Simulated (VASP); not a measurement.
# NdSi2PdRu (P1) in VASP: single point with PBE+U

Aim: the single point of NdSi2PdRu with PBE+U.

Everything below comes from runs of VASP 6.6.1. Logs are shortened: lines on timing, memory, paths and dates and some standing lists are left out, and cuts for length are marked.

## (1) The cell of the first run

The typed cell holds 5 atoms: a = 4.162 Å, b = 4.127 Å, c = 5.500 Å, α = 72.69°, β = 69.12°, γ = 93.06°.

## (2) Single point, PBE+U

POSCAR reads:

```
NdSi2PdRu
1.0
   -0.1107420000      4.1610110000      0.0066740000
    4.1235190000     -0.1107420000      0.1354280000
    1.8487180000      2.0173640000     -4.7705840000
Si Nd Pd Ru
2 1 1 1
Direct
    0.3763330000      0.3535090000      0.2557880000
    0.6348910000      0.6258720000      0.7247780000
    0.0043670000      0.9951900000      0.0077230000
    0.7527940000      0.2545610000      0.5055480000
    0.2291940000      0.7655570000      0.5058050000
```

INCAR.step1 reads:

```
SYSTEM = NdSi2PdRu
PREC = Accurate ; ENCUT = 520
EDIFF = 1E-6 ; ISMEAR = -1
SIGMA = 0.1 ; LREAL = .FALSE.
LASPH = .TRUE. ; NELM = 150
ALGO = Normal ; ISIF = 2
LWAVE = .FALSE. ; LCHARG = .TRUE.
LMAXMIX = 6 ; LDAU = .TRUE.
LDAUTYPE = 2 ; LDAUL = -1 3 -1 2
LDAUU = 0 4.13 0 0.94 ; LDAUJ = 0 0 0 0
LDAUPRINT = 1 ; GGA = PE
NBANDS = 31
```

KPOINTS.step1 reads:

```
Automatic mesh
0
Gamma
  5 5 4
  0.5 0.5 0
```

INCAR.step2 reads:

```
SYSTEM = NdSi2PdRu
PREC = Accurate ; ENCUT = 520
EDIFF = 1E-6 ; ISMEAR = -5
SIGMA = 0.1 ; LREAL = .FALSE.
LASPH = .TRUE. ; NELM = 150
ALGO = Normal ; ISIF = 2
LWAVE = .FALSE. ; LCHARG = .FALSE.
LMAXMIX = 6 ; LDAU = .TRUE.
LDAUTYPE = 2 ; LDAUL = -1 3 -1 2
LDAUU = 0 4.13 0 0.94 ; LDAUJ = 0 0 0 0
LDAUPRINT = 1 ; GGA = PE
LORBIT = 11 ; NEDOS = 1001
ICHARG = 11
```

KPOINTS.step2 reads:

```
Automatic mesh
0
G
  8 8 6
  0 0 0
```

Potentials or basis: VASP PAW PBE potentials, release 64 (Si, Nd, Pd, Ru_pv).

On the command line:

```sh
cat potpaw_PBE.64/Si/POTCAR potpaw_PBE.64/Nd/POTCAR potpaw_PBE.64/Pd/POTCAR potpaw_PBE.64/Ru_pv/POTCAR > POTCAR
cp INCAR.step1 INCAR
cp KPOINTS.step1 KPOINTS
mpirun -np 1 vasp_std > vasp.out
cp INCAR.step2 INCAR
cp KPOINTS.step2 KPOINTS
mpirun -np 1 vasp_std > vasp.out
```

OUTCAR:

```text
SYSTEM = NdSi2PdRu
   PREC = Accurate
   ENCUT = 520
   EDIFF = 1E-6
   ISMEAR = -5
   LREAL = .FALSE.
   LASPH = .TRUE.
   NELM = 150
   ISIF = 2
   GGA = PE
   LORBIT = 11
   ICHARG = 11

 ion  position               nearest neighbor table
   1  0.376  0.354  0.256-   5 2.33   4 2.40   4 2.41   5 2.46   2 2.57   3 2.98   3 3.15   3 3.21
                             3 3.33
   2  0.635  0.626  0.725-   4 2.19   5 2.28   5 2.40   4 2.45   1 2.57   3 3.16   3 3.17   3 3.25

   3  0.004  0.995  0.008-   1 2.98   5 3.03   4 3.09   5 3.11   1 3.15   2 3.16   2 3.17   4 3.20
                             1 3.21   4 3.21   2 3.25   4 3.25   5 3.26   1 3.33   5 3.35
   4  0.753  0.255  0.506-   2 2.19   1 2.40   1 2.41   2 2.45   5 2.82   5 2.89   5 2.90   3 3.09
                             5 3.11   3 3.20   3 3.21   3 3.25
   5  0.229  0.766  0.506-   2 2.28   1 2.33   2 2.40   1 2.46   4 2.82   4 2.89   4 2.90   3 3.03
                             3 3.11   4 3.11   3 3.26   3 3.35

  LATTYP: Found a triclinic cell.
 ALAT       =     5.5907870600
 B/A-ratio  =     1.7329251903
 C/A-ratio  =     0.7445266114
 COS(alpha) =     0.0023400884
 COS(beta)  =     0.3939831867
 COS(gamma) =     0.8432412515

  Lattice vectors:

 A1 = (  -1.9594600000,   2.1436470000,   4.7772580000)
 A2 = (   0.3153410000,   0.0155410000,   9.6832700000)
 A3 = (  -0.1107420000,   4.1610110000,   0.0066740000)

Analysis of symmetry for initial positions (statically):
=====================================================================
 Subroutine PRICEL returns:
 Original cell was already a primitive cell.

 Routine SETGRP: Setting up the symmetry group for a
 triclinic supercell.

 Subroutine GETGRP returns: Found  1 space group operations
 (whereof  1 operations were pure point group operations)
 out of a pool of  2 trial point group operations.

The static configuration has the point symmetry C_1 .

Analysis of symmetry for dynamics (positions and initial velocities):
=====================================================================
 Subroutine PRICEL returns:
 Original cell was already a primitive cell.

 Routine SETGRP: Setting up the symmetry group for a
 triclinic supercell.

 Subroutine GETGRP returns: Found  1 space group operations
 (whereof  1 operations were pure point group operations)
 out of a pool of  2 trial point group operations.

The dynamic configuration has the point symmetry C_1 .

 Subroutine INISYM returns: Found  1 space group operations
 (whereof  1 operations are pure point group operations),
 and found     1 'primitive' translations

----------------------------------------------------------------------------------------

                                     Primitive cell

  volume of cell :      82.9241

  direct lattice vectors                    reciprocal lattice vectors
    -0.110742000  4.161011000  0.006674000     0.003076263  0.240243221  0.102785145
     4.123519000 -0.110742000  0.135428000     0.239543237  0.006222141  0.095460056
[... 164 lines left out ...]
  o =  0.0061  v =  0.5674 -0.6133  0.4972 -0.2279 -0.0017  0.0097 -0.0517  0.0000  0.0000  0.0000  0.0000  0.0000  0.0000  0.0000      0.0000  0.0000  0.0000  0.0000  0.0000  0.0000  0.0000  0.0000  0.0000  0.0000  0.0000  0.0000  0.0000  0.0000
  o =  0.0061  v =  0.0000  0.0000  0.0000  0.0000  0.0000  0.0000  0.0000  0.5674 -0.6133  0.4972 -0.2279 -0.0017  0.0097 -0.0517      0.0000  0.0000  0.0000  0.0000  0.0000  0.0000  0.0000  0.0000  0.0000  0.0000  0.0000  0.0000  0.0000  0.0000
  o =  0.0070  v =  0.0072 -0.3319  0.0235  0.9136 -0.0885 -0.0080  0.2160  0.0000  0.0000  0.0000  0.0000  0.0000  0.0000  0.0000      0.0000  0.0000  0.0000  0.0000  0.0000  0.0000  0.0000  0.0000  0.0000  0.0000  0.0000  0.0000  0.0000  0.0000
  o =  0.0070  v =  0.0000  0.0000  0.0000  0.0000  0.0000  0.0000  0.0000  0.0072 -0.3319  0.0235  0.9136 -0.0885 -0.0080  0.2160      0.0000  0.0000  0.0000  0.0000  0.0000  0.0000  0.0000  0.0000  0.0000  0.0000  0.0000  0.0000  0.0000  0.0000
  o =  0.5013  v =  0.0000  0.0000  0.0000  0.0000  0.0000  0.0000  0.0000  0.4247 -0.0400 -0.5609  0.0459 -0.5567  0.0437 -0.4353      0.0000  0.0000  0.0000  0.0000  0.0000  0.0000  0.0000  0.0000  0.0000  0.0000  0.0000  0.0000  0.0000  0.0000
  o =  0.5013  v =  0.4247 -0.0400 -0.5609  0.0459 -0.5567  0.0437 -0.4353  0.0000  0.0000  0.0000  0.0000  0.0000  0.0000  0.0000      0.0000  0.0000  0.0000  0.0000  0.0000  0.0000  0.0000  0.0000  0.0000  0.0000  0.0000  0.0000  0.0000  0.0000
  o =  0.5116  v =  0.0000  0.0000  0.0000  0.0000  0.0000  0.0000  0.0000 -0.2507  0.0340  0.3286  0.0443 -0.3277 -0.7826 -0.3259      0.0000  0.0000  0.0000  0.0000  0.0000  0.0000  0.0000  0.0000  0.0000  0.0000  0.0000  0.0000  0.0000  0.0000
  o =  0.5116  v = -0.2507  0.0340  0.3286  0.0443 -0.3277 -0.7826 -0.3259  0.0000  0.0000  0.0000  0.0000  0.0000  0.0000  0.0000      0.0000  0.0000  0.0000  0.0000  0.0000  0.0000  0.0000  0.0000  0.0000  0.0000  0.0000  0.0000  0.0000  0.0000
  o =  0.5151  v = -0.3564  0.0543  0.4492  0.0432 -0.4451  0.6171 -0.2957  0.0000  0.0000  0.0000  0.0000  0.0000  0.0000  0.0000      0.0000  0.0000  0.0000  0.0000  0.0000  0.0000  0.0000  0.0000  0.0000  0.0000  0.0000  0.0000  0.0000  0.0000
  o =  0.5151  v =  0.0000  0.0000  0.0000  0.0000  0.0000  0.0000  0.0000 -0.3564  0.0543  0.4492  0.0432 -0.4451  0.6171 -0.2957      0.0000  0.0000  0.0000  0.0000  0.0000  0.0000  0.0000  0.0000  0.0000  0.0000  0.0000  0.0000  0.0000  0.0000

atom =   5  type =  4  l = 2

 onsite density matrix

spin component  1

  0.5091  0.0069  0.0131  0.0046  0.0014
  0.0069  0.6707 -0.0071  0.0064 -0.0027
  0.0131 -0.0071  0.6024 -0.0140  0.0027
  0.0046  0.0064 -0.0140  0.6660  0.0043
  0.0014 -0.0027  0.0027  0.0043  0.7054

spin component  2

  0.5091  0.0069  0.0131  0.0046  0.0014
  0.0069  0.6707 -0.0071  0.0064 -0.0027
  0.0131 -0.0071  0.6024 -0.0140  0.0027
  0.0046  0.0064 -0.0140  0.6660  0.0043
  0.0014 -0.0027  0.0027  0.0043  0.7054

 occupancies and eigenvectors

  o =  0.5067  v =  0.9877 -0.0464 -0.1438 -0.0390 -0.0047  0.0000  0.0000  0.0000  0.0000  0.0000      0.0000  0.0000  0.0000  0.0000  0.0000  0.0000  0.0000  0.0000  0.0000  0.0000
  o =  0.5067  v =  0.0000  0.0000  0.0000  0.0000  0.0000  0.9877 -0.0464 -0.1438 -0.0390 -0.0047      0.0000  0.0000  0.0000  0.0000  0.0000  0.0000  0.0000  0.0000  0.0000  0.0000
  o =  0.6011  v = -0.1512 -0.0644 -0.9665 -0.1941  0.0332  0.0000  0.0000  0.0000  0.0000  0.0000      0.0000  0.0000  0.0000  0.0000  0.0000  0.0000  0.0000  0.0000  0.0000  0.0000
  o =  0.6011  v =  0.0000  0.0000  0.0000  0.0000  0.0000 -0.1512 -0.0644 -0.9665 -0.1941  0.0332      0.0000  0.0000  0.0000  0.0000  0.0000  0.0000  0.0000  0.0000  0.0000  0.0000
  o =  0.6618  v = -0.0170 -0.6443 -0.1085  0.7494 -0.1058  0.0000  0.0000  0.0000  0.0000  0.0000      0.0000  0.0000  0.0000  0.0000  0.0000  0.0000  0.0000  0.0000  0.0000  0.0000
  o =  0.6618  v =  0.0000  0.0000  0.0000  0.0000  0.0000 -0.0170 -0.6443 -0.1085  0.7494 -0.1058      0.0000  0.0000  0.0000  0.0000  0.0000  0.0000  0.0000  0.0000  0.0000  0.0000
  o =  0.6780  v = -0.0339 -0.7581  0.1817 -0.6254  0.0063  0.0000  0.0000  0.0000  0.0000  0.0000      0.0000  0.0000  0.0000  0.0000  0.0000  0.0000  0.0000  0.0000  0.0000  0.0000
  o =  0.6780  v =  0.0000  0.0000  0.0000  0.0000  0.0000 -0.0339 -0.7581  0.1817 -0.6254  0.0063      0.0000  0.0000  0.0000  0.0000  0.0000  0.0000  0.0000  0.0000  0.0000  0.0000
  o =  0.7060  v =  0.0000  0.0000  0.0000  0.0000  0.0000  0.0082 -0.0619  0.0189  0.0900  0.9938      0.0000  0.0000  0.0000  0.0000  0.0000  0.0000  0.0000  0.0000  0.0000  0.0000
  o =  0.7060  v =  0.0082 -0.0619  0.0189  0.0900  0.9938  0.0000  0.0000  0.0000  0.0000  0.0000      0.0000  0.0000  0.0000  0.0000  0.0000  0.0000  0.0000  0.0000  0.0000  0.0000

 number of electron      46.0000000 magnetization

 Free energy of the ion-electron system (eV)
  ---------------------------------------------------
  ext. energy  EPLUGINS =         0.00000000
  ---------------------------------------------------
  free energy    TOTEN  =       -29.22906957 eV

  energy without entropy =      -29.22906957  energy(sigma->0) =      -29.22906957

 E-fermi :   9.4441     XC(G=0): -11.9732

 val. band max:        9.4505955076   @ k =  -0.2500  -0.1250   0.3333
 cond. band min:       9.4145049231   @ k =   0.1250  -0.1250   0.1667
 fundamental gap:     -0.0360905845
 Fermi energy:         9.4441398537

 k-point     1 :       0.0000    0.0000    0.0000
  band No.  band energies     occupation
      1     -33.0933      2.00000
      2     -33.0459      2.00000
      3     -32.8291      2.00000
      4     -27.3713      2.00000
      5      -8.7638      2.00000
      6      -8.6476      2.00000
[... 709 lines left out ...]
     26      10.0475      0.00000
     27      10.9034      0.00000

 [... further k-points ...]

------------------------ aborting loop because EDIFF is reached ----------------------------------------

  FORCE on cell =-STRESS in cart. coord.  units (eV):
  Direction    XX          YY          ZZ          XY          YZ          ZX
  --------------------------------------------------------------------------------------
  -------------------------------------------------------------------------------------
  Total       11.6683602      9.6658920     10.3415760      1.7290337      0.5758229     -3.2435129
  in kB      225.4443953    186.7547066    199.8095982     33.4066605     11.1254748    -62.6679147
  external PRESSURE =     204.0029000 kB  Pullay stress =       0.0000000 kB

 VOLUME and BASIS-vectors are now :
 -----------------------------------------------------------------------------
  energy-cutoff  :      520.00
  volume of cell :       82.92
      direct lattice vectors                 reciprocal lattice vectors
    -0.110742000  4.161011000  0.006674000     0.003076263  0.240243221  0.102785145
     4.123519000 -0.110742000  0.135428000     0.239543237  0.006222141  0.095460056
     1.848718000  2.017364000 -4.770584000     0.006804490  0.000512733 -0.206764213

 POSITION                                       TOTAL-FORCE (eV/Angst)
 -----------------------------------------------------------------------------------
      1.88891      2.04279     -1.16987         0.927709     -0.002706      1.113341
      3.85040      4.03462     -3.36862         1.772873     -0.757891     -2.608437
      4.11748     -0.07646      0.09796        -0.228834     -0.299798      0.347383
      1.90094      4.12407     -2.37226        -1.560691     -0.275080      0.720394
      4.06650      1.88929     -2.30778        -0.911058      1.335475      0.427318
 -----------------------------------------------------------------------------------
    total drift:                               -0.002206     -0.026310      0.000576

  FREE ENERGIE OF THE ION-ELECTRON SYSTEM (eV)
  ---------------------------------------------------
  free  energy   TOTEN  =       -29.2290695676 eV

  energy  without entropy=      -29.2290695676  energy(sigma->0) =      -29.22906957

 total charge

# of ion       s       p       d       f       tot
--------------------------------------------------
    1        0.764   0.896   0.000   0.000   1.660
    2        0.770   0.920   0.000   0.000   1.690
    3        1.978   5.359   0.560   3.195  11.091
    4        0.590   0.809   8.542   0.000   9.941
    5        0.371   6.276   6.204   0.000  12.851
--------------------------------------------------
tot          4.473  14.262  15.305   3.195  37.234
```

Wall time 9.3 min (1 thread of AMD EPYC 9R45 (Zen 5), shared host); peak memory 0.61 GiB.

Results:

```yaml
Valence_electrons_inside_the_program's_atomic_spheres: Si 1.66, 1.69; Nd 11.09; Pd 9.94; Ru 12.85
```

Levels at points of the mesh, in eV from the Fermi level:
| k point | band 20 | band 21 | band 22 | band 23 | band 24 | band 25 | band 26 | band 27 |
| --- | --- | --- | --- | --- | --- | --- | --- | --- |
| (0.00, 0.00, 0.00) | -1.12 | -0.90 | -0.46 | -0.31 | -0.17 | -0.12 | 0.21 | 2.09 |
| (0.50, 0.00, 0.00) | -1.94 | -1.01 | -0.13 | -0.02 | 0.17 | 0.25 | 1.75 | 1.95 |
| (0.00, 0.50, 0.00) | -1.96 | -0.95 | -0.09 | 0.01 | 0.18 | 0.28 | 1.69 | 1.94 |
| (0.50, 0.50, 0.00) | -1.73 | -1.23 | -0.50 | -0.23 | -0.03 | 0.02 | 0.08 | 0.95 |
| (0.00, 0.00, 0.50) | -0.52 | -0.40 | -0.13 | -0.02 | 0.02 | 0.89 | 1.33 | 2.24 |
| (0.50, 0.00, 0.50) | -1.96 | -1.00 | -0.12 | 0.01 | 0.17 | 0.40 | 1.68 | 1.97 |
| (0.00, 0.50, 0.50) | -1.91 | -1.01 | -0.15 | 0.00 | 0.16 | 0.22 | 1.95 | 2.03 |
| (0.50, 0.50, 0.50) | -1.68 | -1.16 | -0.73 | -0.21 | -0.03 | 0.02 | 0.09 | 0.92 |

Eigenvalues of the final occupation matrices:
```
    site  spin  trace                         eigenvalues
site 3 f     1   1.55  0.00 0.01 0.01 0.01 0.50 0.51 0.52
site 3 f     2   1.55  0.00 0.01 0.01 0.01 0.50 0.51 0.52
site 5 d     1   3.15            0.51 0.60 0.66 0.68 0.71
site 5 d     2   3.15            0.51 0.60 0.66 0.68 0.71
```

Caveat: spin-orbit coupling is left out, which moves the levels of the heavy elements; U without spin polarisation on a metal has little footing.
